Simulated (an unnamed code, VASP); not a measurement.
# TiCo2 in VASP and in the unnamed code

File INCAR:

```
ALGO = Normal
EDIFF = 1E-6
ENCUT = 600
GGA = PE
GGA_COMPAT = F
ISIF = 2
ISMEAR = 0
LASPH = T
LCHARG = T
LELF = T
LREAL = F
LVHAR = T
LWAVE = F
NBANDS = 30
NELM = 120
PREC = Accurate
SIGMA = 0.1
```

KPOINTS

```
k-points
0
Gamma
  12 12 16
```

POSCAR

```
TiCo2
1.0
    3.9349253187      0.0000000000      0.0000000000
   -1.9674626593      3.4077452880      0.0000000000
    0.0000000000      0.0000000000      2.8015197662
Ti Co
1 2
Direct
    0.0000000000      0.0000000000      0.0000000000
    0.3333333333      0.6666666667      0.5000000000
    0.6666666667      0.3333333333      0.5000000000
```

Input for the unnamed code:

```yaml
crystal:
  lattice:
    - [3.9349253187, 0.0, 0.0]
    - [-1.9674626593, 3.407745288, 0.0]
    - [0.0, 0.0, 2.8015197662]
  atoms:
    - { symbol: Ti, position: [0.0, 0.0, 0.0] }
    - { symbol: Co, position: [0.3333333333, 0.6666666667, 0.5] }
    - { symbol: Co, position: [0.6666666667, 0.3333333333, 0.5] }
basis:
  ecutwfc: 420
kpoints:
  mp_grid: { grid: [12, 12, 16] }
  band_path:
    path:
      - [[0.0, 0.0, 0.0], [0.5, 0.0, 0.0], [0.33333333, 0.33333333, 0.0], [0.0, 0.0, 0.0], [0.0, 0.0, 0.5], [0.5, 0.0, 0.5], [0.33333333, 0.33333333, 0.5], [0.0, 0.0, 0.5]]
      - [[0.5, 0.0, 0.5], [0.5, 0.0, 0.0]]
      - [[0.33333333, 0.33333333, 0.5], [0.33333333, 0.33333333, 0.0]]
    npoints: 14
hamiltonian:
  xc: pbe
scf:
  occupations: { method: gaussian, width: 0.1 }
  n_extra_bands: 7
output:
  forces: true
  stress: true
  eigenvalues: true
  populations: true
  dos: { projected: true, de: 0.02, nscf_kmesh: { grid: [15, 15, 20] } }
  bader: true
  write_density: true
  write_potential: true
  elf: true
  volumetric_format: npy
```

Alike in both runs: task single point; functional PBE; k mesh 12 × 12 × 16; occupations gaussian, width 0.1 eV; no spin polarisation.

```csv
,VASP,unnamed code
version,VASP 6.6.1,unnamed code
potentials or method,"VASP PAW PBE potentials, release 64 (Ti_sv, Co_sv), cutoff 600 eV","scalar-relativistic, plane waves, PAW"
valence electrons in the cell,46,46
```

VASP gave:

```
gap on the k mesh at the Fermi level (eV) : none
pressure (GPa)                            : -2.2
```

Question: Which values does the unnamed code return?

Answer: gap on the k mesh at the Fermi level (eV): none; pressure (GPa): 0.0.

A gap of «none» marks a metal or a gap that the smearing closes. The functional is the same, so the differences come from potentials, cutoffs and numerics.

Cost of the runs:

- unnamed code: 7.8 s of wall time on 4 threads of an Intel Xeon Platinum 8488C (Sapphire Rapids), started by `dft run input.yaml --threads 4 --pin off --max-ram 8192MiB --backend cpu --events-out ev --progress --plain --runs-dir out`.

Each time is that of a single run on a host shared with other jobs, which can slow it. A run may also have computed things that aren't shown. The unnamed code was a development build. These times show the scale of the cost.
